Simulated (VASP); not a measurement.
# Co in VASP: relaxation of the atoms with PBEsol

Aim: the relaxation of the atoms of Co with PBEsol.

All numbers are computed with VASP 6.6.1; they aren't measurements. Logs are shortened: lines on timing, memory, paths and dates and some standing lists are left out, and cuts for length are marked.

## 1. The cell of the first run

The cell holds a slab with vacuum, 12 atoms: a = 5.020 Å, b = 5.020 Å, c = 16.071 Å, α = 90.00°, β = 90.00°, γ = 60.00°.

## 2. Relaxation of the atoms, PBEsol, collinear spin, ferromagnetic start

Contents of INCAR:

```
PREC = Accurate
ENCUT = 520
EDIFF = 1E-6
ISMEAR = -1
SIGMA = 0.1
LREAL = F
LASPH = T
NELM = 150
ALGO = Normal
ISIF = 2
LWAVE = F
LCHARG = F
ISPIN = 2
MAGMOM = 1.8 1.8 1.8 1.8 1.8 1.8 1.8 1.8 1.8 1.8 1.8 1.8
LORBIT = 11
LMAXMIX = 4
GGA = PS
IBRION = 2
NSW = 45
EDIFFG = -0.08
KPAR = 2
```

Contents of KPOINTS:

```
regular mesh
0
Gamma
  3 3 1
```

Contents of POSCAR:

```
Co
1.0
    5.0200000000      0.0000000000      0.0000000000
    2.5100000000      4.3474480000      0.0000000000
    0.0000000000      0.0000000000     16.0712200000
Co
12
Selective dynamics
Direct
    0.0000000000      0.0000000000      0.0622230000  F F F
    0.5000000000      0.0000000000      0.0622230000  F F F
    0.0000000000      0.5000000000      0.0622230000  F F F
    0.5000000000      0.5000000000      0.0622230000  F F F
   -0.1666667000      0.3333333000      0.1888849000  T T T
    0.3333333000      0.3333333000      0.1888849000  T T T
   -0.1666667000      0.8333333000      0.1888849000  T T T
    0.3333333000      0.8333333000      0.1888849000  T T T
    0.0000000000      0.0000000000      0.3155467000  T T T
    0.5000000000      0.0000000000      0.3155467000  T T T
    0.0000000000      0.5000000000      0.3155467000  T T T
    0.5000000000      0.5000000000      0.3155467000  T T T
```

Potentials or basis: VASP PAW PBE potentials, release 64 (Co).

Run with:

```
$ cat potpaw_PBE.64/Co/POTCAR > POTCAR
$ mpirun -np 4 vasp_std > vasp.out
```

OUTCAR:

```text
PREC = Accurate
   ENCUT = 520
   EDIFF = 1E-6
   ISMEAR = -1
   LREAL = F
   LASPH = T
   NELM = 150
   ISIF = 2
   ISPIN = 2
   LORBIT = 11
   GGA = PS
   IBRION = 2
   NSW = 45
   EDIFFG = -0.08

 ion  position               nearest neighbor table
   1  0.000  0.000  0.062-   8 2.50   5 2.50   7 2.50   2 2.51   2 2.51   3 2.51   4 2.51   3 2.51
                             4 2.51
   2  0.500  0.000  0.062-   7 2.50   6 2.50   8 2.50   1 2.51   1 2.51   3 2.51   4 2.51   4 2.51
                             3 2.51
   3  0.000  0.500  0.062-   6 2.50   7 2.50   5 2.50   4 2.51   4 2.51   1 2.51   2 2.51   2 2.51
                             1 2.51
   4  0.500  0.500  0.062-   5 2.50   8 2.50   6 2.50   3 2.51   3 2.51   1 2.51   2 2.51   1 2.51
                             2 2.51
   5  0.833  0.333  0.189-  12 2.50   9 2.50  11 2.50   4 2.50   1 2.50   3 2.50   6 2.51   6 2.51
                             7 2.51   8 2.51   7 2.51   8 2.51
   6  0.333  0.333  0.189-  11 2.50  10 2.50  12 2.50   3 2.50   2 2.50   4 2.50   5 2.51   5 2.51
                             7 2.51   8 2.51   8 2.51   7 2.51
   7  0.833  0.833  0.189-  10 2.50  11 2.50   9 2.50   2 2.50   3 2.50   1 2.50   8 2.51   8 2.51
                             5 2.51   6 2.51   6 2.51   5 2.51
   8  0.333  0.833  0.189-   9 2.50  12 2.50  10 2.50   1 2.50   4 2.50   2 2.50   7 2.51   7 2.51
                             5 2.51   6 2.51   5 2.51   6 2.51
   9  0.000  0.000  0.316-   8 2.50   5 2.50   7 2.50  10 2.51  10 2.51  11 2.51  12 2.51  11 2.51
[... 14 lines left out ...]
 A1 = (  -2.5100000000,  -4.3474480000,   0.0000000000)
 A2 = (   5.0200000000,   0.0000000000,   0.0000000000)
 A3 = (   0.0000000000,   0.0000000000,  16.0712200000)

Analysis of symmetry for initial positions (statically):
=====================================================================
 Subroutine PRICEL returns following result:

  LATTYP: Found a hexagonal cell.
 ALAT       =     2.5100002048
 C/A-ratio  =     6.4028759715
[... 12 lines left out ...]
 Subroutine GETGRP returns: Found 12 space group operations
 (whereof  6 operations were pure point group operations)
 out of a pool of 24 trial point group operations.

The static configuration has the point symmetry C_3v.
 The point group associated with its full space group is D_3h.

Analysis of symmetry for dynamics (positions and initial velocities):
=====================================================================
 Subroutine PRICEL returns following result:

  LATTYP: Found a hexagonal cell.
 ALAT       =     2.5100002048
 C/A-ratio  =     6.4028759715
[... 12 lines left out ...]
 Subroutine GETGRP returns: Found 12 space group operations
 (whereof  6 operations were pure point group operations)
 out of a pool of 24 trial point group operations.

The dynamic configuration has the point symmetry C_3v.
 The point group associated with its full space group is D_3h.

Analysis of constrained symmetry for selective dynamics:
=====================================================================
 Subroutine PRICEL returns following result:

  LATTYP: Found a hexagonal cell.
 ALAT       =     2.5100002048
 C/A-ratio  =     6.4028759715
[... 12 lines left out ...]
 Subroutine GETGRP returns: Found  6 space group operations
 (whereof  6 operations were pure point group operations)
 out of a pool of 24 trial point group operations.

The constrained configuration has the point symmetry C_3v.

Analysis of structural, dynamic, and magnetic symmetry:
=====================================================================
 Subroutine PRICEL returns following result:

  LATTYP: Found a hexagonal cell.
 ALAT       =     2.5100002048
 C/A-ratio  =     6.4028759715
[... 12 lines left out ...]
 Subroutine GETGRP returns: Found  6 space group operations
 (whereof  6 operations were pure point group operations)
 out of a pool of 24 trial point group operations.

The overall configuration has the point symmetry C_3v.

 Subroutine INISYM returns: Found  6 space group operations
 (whereof  6 operations are pure point group operations),
 and found     4 'primitive' translations

----------------------------------------------------------------------------------------

                                     Primitive cell

  volume of cell :      87.6853

  direct lattice vectors                    reciprocal lattice vectors
    -1.255000000 -2.173724000  0.000000000     0.000000000 -0.460040005  0.000000000
     2.510000000  0.000000000  0.000000000     0.398406375 -0.230020003  0.000000000
     0.000000000  0.000000000 16.071220000     0.000000000  0.000000000  0.062223030

  length of vectors
     2.510000205  2.510000000 16.071220000     0.460040005  0.460040043  0.062223030

  position of ions in fractional coordinates (direct lattice)
     0.000000000  0.000000000  0.062223000
     0.333333400  0.666666600  0.188884900
     0.000000000  0.000000000  0.315546700

  ion indices of the primitive-cell ions
   primitive index   ion index
                 1           1
[... 24 lines left out ...]
 Subroutine IBZKPT returns following result:
 ===========================================

 Found      3 irreducible k-points:

 Following reciprocal coordinates:
            Coordinates               Weight
  0.000000  0.000000  0.000000      1.000000
  0.333333  0.000000  0.000000      6.000000
 -0.333333  0.333333  0.000000      2.000000
   k-points           NKPTS =      3   k-points in BZ     NKDIM =      3   number of bands    NBANDS=     76
   number of dos      NEDOS =    301   number of ions     NIONS =     12
   total plane-waves  NPLWV = 192000
   dimension x,y,z NGX =    40 NGY =   40 NGZ =  120
   dimension x,y,z NGXF=    80 NGYF=   80 NGZF=  240
   ions per type =              12
   NGX,Y,Z   is equivalent  to a cutoff of  13.25, 13.25, 12.41 a.u.
   NGXF,Y,Z  is equivalent  to a cutoff of  26.49, 26.49, 24.83 a.u.
 SYSTEM =  unknown system
   PREC   = accura    normal or accurate (medium, high low for compatibility)
   ISTART =      0    job   : 0-new  1-cont  2-samecut
   ICHARG =      2    charge: 1-file 2-atom 10-const
   ISPIN  =      2    spin polarized calculation?
   LNONCOLLINEAR =      F non collinear calculations
   LSORBIT =      F    spin-orbit coupling
   LASPH  =      T    aspherical Exc in radial PAW
   ENCUT  =  520.0 eV  38.22 Ry    6.18 a.u.   9.33  9.33 29.88*2*pi/ulx,y,z
   NELM   =    150;   NELMIN=  2; NELMDL= -5     # of ELM steps
   EDIFF  = 0.1E-05   stopping-criterion for ELM
   LREAL  =      F    real-space projection
   EDIFFG = -.8E-01   stopping-criterion for IOM
   NSW    =     45    number of steps for IOM
   IBRION =      2    ionic relax: 0-MD 1-quasi-New 2-CG
   NFREE  =      1    steps in history (QN), initial steepest desc. (CG)
   ISIF   =      2    stress and relaxation
   ISYM   =      2    0-nonsym 1-usesym 2-fastsym
   POTIM  = 0.5000    time-step for ionic-motion
   TEBEG  =    0.0;   TEEND  =   0.0 temperature during run
   PSTRESS=    0.0 pullay stress
   NELECT =     108.0000    total number of electrons
   NUPDOWN=      -1.0000    fix difference up-down
   EMIN   =  10.00;   EMAX   =-10.00  energy-range for DOS
   EFERMI =   0.00;   METHOD = LEGACY
   ISMEAR =    -1;   SIGMA  =   0.10  broadening in eV -4-tet -1-fermi 0-gaus
   EFERMI_NEDOS =   21; number of points for ismear=-14 and -15
   IALGO  =     38    algorithm
   IMIX   =      4    mixing-type and parameters
     AMIX     =   0.40;   BMIX     =  1.00
     AMIX_MAG =   1.60;   BMIX_MAG =  1.00
  volume/ion in A,a.u.               =      29.23       197.24
  Fermi-wavevector in a.u.,A,eV,Ry     =   1.105487  2.089068 16.627710  1.222102
  Thomas-Fermi vector in A             =   2.241975
   LORBIT       =     11    0 simple, 1 ext, 2 COOP (PROOUT), +10 PAW based schemes
   GGA     = PS    functional components
   LHFCALC =     F    Hartree Fock is set to
   AEXX    =    0.0000 exact exchange contribution
   IVDW    =     0    specifies the selected vdW correction
   LEPSILON=     F    determine dielectric tensor
   LRPA    =     F    only Hartree local field effects (RPA)
 conjugate gradient relaxation of ions
 spin polarized calculation
  energy-cutoff  :      520.00
  volume of cell :      350.74
 maximum number of plane-waves:      9430
 NGX is ok and might be reduce to    40

--------------------------------------- Ionic step        1  -------------------------------------------

 number of electron     108.0000021 magnetization      20.7959098

 Free energy of the ion-electron system (eV)
  ---------------------------------------------------
  ext. energy  EPLUGINS =         0.00000000
  ---------------------------------------------------
  free energy    TOTEN  =       -85.77208555 eV

  energy without entropy =      -85.34224132  energy(sigma->0) =      -85.55716343

------------------------ aborting loop because EDIFF is reached ----------------------------------------

  FORCE on cell =-STRESS in cart. coord.  units (eV):
  Direction    XX          YY          ZZ          XY          YZ          ZX
  --------------------------------------------------------------------------------------
  -------------------------------------------------------------------------------------
  Total      -18.7379211    -18.7379252    -11.1278252      0.0000000      0.0000000      0.0000000
  in kB      -85.5943363    -85.5943549    -50.8316164      0.0000000      0.0000000      0.0000000
  external PRESSURE =     -74.0067692 kB  Pullay stress =       0.0000000 kB
[... 171 lines left out ...]
--------------------------------------- Ionic step        5  -------------------------------------------

 number of electron     108.0000037 magnetization      20.5748152

 Free energy of the ion-electron system (eV)
  ---------------------------------------------------
  ext. energy  EPLUGINS =         0.00000000
  ---------------------------------------------------
  free energy    TOTEN  =       -86.10481371 eV

  energy without entropy =      -85.67707385  energy(sigma->0) =      -85.89094378

 E-fermi :   0.7056     XC(G=0):  -6.1601

 val. band max:        0.6773781285   @ k =   0.0000   0.0000   0.0000
 cond. band min:       0.7251541801   @ k =   0.3333   0.0000   0.0000
 fundamental gap:      0.0477760516
 Fermi energy:         0.7056256446

 spin component 1

 k-point     1 :       0.0000    0.0000    0.0000
  band No.  band energies     occupation
      1      -7.6169      1.00000
      2      -5.4844      1.00000
      3      -4.5065      1.00000
      4      -4.2820      1.00000
      5      -4.2820      1.00000
      6      -4.2820      1.00000
[... 196 lines left out ...]
     65       0.4153      0.94801
     66       0.4153      0.94801
 Fermi energy:         0.7056256446

 spin component 2

 k-point     1 :       0.0000    0.0000    0.0000
  band No.  band energies     occupation
      1      -7.5338      1.00000
      2      -5.2741      1.00000
      3      -3.6819      1.00000
      4      -3.2706      1.00000
      5      -3.2706      1.00000
      6      -3.2706      1.00000
[... 196 lines left out ...]
     65       2.0922      0.00000
     66       2.0922      0.00000
 [bands above 66 left out]

------------------------ aborting loop because EDIFF is reached ----------------------------------------

  FORCE on cell =-STRESS in cart. coord.  units (eV):
  Direction    XX          YY          ZZ          XY          YZ          ZX
  --------------------------------------------------------------------------------------
  -------------------------------------------------------------------------------------
  Total      -14.3994872    -14.3994903     -0.6899106     -0.0000000      0.0000000      0.0000000
  in kB      -65.7764830    -65.7764974     -3.1514937     -0.0000000      0.0000000      0.0000000
  external PRESSURE =     -44.9014914 kB  Pullay stress =       0.0000000 kB
[... 27 lines left out ...]
  FREE ENERGIE OF THE ION-ELECTRON SYSTEM (eV)
  ---------------------------------------------------
  free  energy   TOTEN  =       -86.1048137051 eV

  energy  without entropy=      -85.6770738475  energy(sigma->0) =      -85.89094378

 reached required accuracy - stopping structural energy minimisation

 total charge

# of ion       s       p       d       tot
------------------------------------------
    1        0.490   0.414   7.231   8.135
    2        0.490   0.414   7.231   8.135
    3        0.490   0.414   7.231   8.135
    4        0.490   0.414   7.231   8.135
    5        0.493   0.549   7.282   8.324
    6        0.493   0.549   7.282   8.324
    7        0.493   0.549   7.282   8.324
    8        0.493   0.549   7.282   8.324
    9        0.489   0.413   7.229   8.131
   10        0.489   0.413   7.229   8.131
   11        0.489   0.413   7.229   8.131
   12        0.489   0.413   7.229   8.131
--------------------------------------------------
tot          5.888   5.502  86.972  98.361

 magnetization (x)

# of ion       s       p       d       tot
------------------------------------------
    1       -0.005  -0.036   1.784   1.743
    2       -0.005  -0.036   1.784   1.743
    3       -0.005  -0.036   1.784   1.743
    4       -0.005  -0.036   1.784   1.743
    5       -0.020  -0.054   1.753   1.680
    6       -0.020  -0.054   1.753   1.680
    7       -0.020  -0.054   1.753   1.680
    8       -0.020  -0.054   1.753   1.680
    9       -0.005  -0.037   1.786   1.745
   10       -0.005  -0.037   1.786   1.745
   11       -0.005  -0.037   1.786   1.745
   12       -0.005  -0.037   1.786   1.745
--------------------------------------------------
tot         -0.119  -0.506  21.293  20.668
```

Run time: 12 min. Hardware: 4 MPI ranks of AMD EPYC 7R13 (Zen 3), shared host; peak memory 0.4 GiB.

Results:

```yaml
Free_energy: -86.1048 eV
Energy_gained_by_relaxing: 27.7 meV/atom
Ionic_steps: 5
Net_moment: 20.57 μB per cell
Site_moments: Co +1.74, +1.68, +1.75 (each value once) μB
Valence_electrons_inside_the_program's_atomic_spheres: Co 8.13, 8.32 (each value once)
```

The path:
```
step  energy change (eV)  largest force on free atoms (eV/Å)  pressure (GPa)
   1              0.0000                              0.6830           -7.40
   2             -0.0812                              0.5443           -7.01
   3             -0.1929                              0.5513           -5.67
   4             -0.2683                              0.3776           -5.31
   5             -0.3327                              0.0614           -4.49
```

Final structure:
```yaml
crystal:
  lattice:
    - [5.02000, 0.00000, 0.00000]
    - [2.51000, 4.34745, 0.00000]
    - [0.00000, 0.00000, 16.07122]
  atoms:
    - { symbol: Co, position: [0.00000, 0.00000, 0.06222] }
    - { symbol: Co, position: [0.50000, 0.00000, 0.06222] }
    - { symbol: Co, position: [0.00000, 0.50000, 0.06222] }
    - { symbol: Co, position: [0.50000, 0.50000, 0.06222] }
    - { symbol: Co, position: [0.83333, 0.33333, 0.18194] }
    - { symbol: Co, position: [0.33333, 0.33333, 0.18194] }
    - { symbol: Co, position: [0.83333, 0.83333, 0.18194] }
    - { symbol: Co, position: [0.33333, 0.83333, 0.18194] }
    - { symbol: Co, position: [0.00000, 0.00000, 0.30206] }
    - { symbol: Co, position: [0.50000, 0.00000, 0.30206] }
    - { symbol: Co, position: [0.00000, 0.50000, 0.30206] }
    - { symbol: Co, position: [0.50000, 0.50000, 0.30206] }
```

Caveat: the k points lie up to 0.48 Å⁻¹ apart; there is no dipole correction, which matters where the two faces differ; the PAW data sets were made with another functional, which shifts forces and pressure a little.
